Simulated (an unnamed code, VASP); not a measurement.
Ti2Co: VASP beside the unnamed code

```
Ti Co
1.0
     0.00000    3.40928    3.40928
     3.40928    0.00000    3.40928
     3.40928    3.40928    0.00000
Ti Co
4 2
Direct
  0.12500 0.12500 0.12500
  0.62500 0.12500 0.12500
  0.12500 0.12500 0.62500
  0.12500 0.62500 0.12500
  0.50000 0.50000 0.50000
  0.75000 0.75000 0.75000
```

Alike in both runs: task single point; functional PBEsol; k mesh 10 × 10 × 10; occupations gaussian, width 0.1 eV; no spin polarisation.

```csv
,VASP,unnamed code
version,VASP 6.6.1,unnamed code
potentials or method,"VASP PAW PBE potentials, release 64 (Ti_sv, Co)","scalar-relativistic, plane waves, PAW"
plane-wave cutoff (eV),550,420
valence electrons in the cell,66,82
```

```csv
,VASP,unnamed code,unnamed code less VASP
gap on the k mesh at the Fermi level (eV),none,none,-
pressure (GPa),8.5,8.6,+0.04
```

VASP's potentials were made for PBE, not for PBEsol. A gap of «none» marks a metal or a gap that the smearing closes. VASP's potentials hold 66 valence electrons a cell and the unnamed code's 82, so a difference there can come from the potentials and not from the codes.

Time and hardware:

- unnamed code: 13 s of wall time on 1 thread of an Arm Neoverse V1, started by `dft run input.yaml --threads 1 --pin off --max-ram 2560MiB --backend cpu --events-out ev --progress --plain --runs-dir out`.

Each time is that of a single run on a shared host, so it is rough. A time includes anything else that the run computed. The unnamed code was a development build. These times show the scale of the cost.
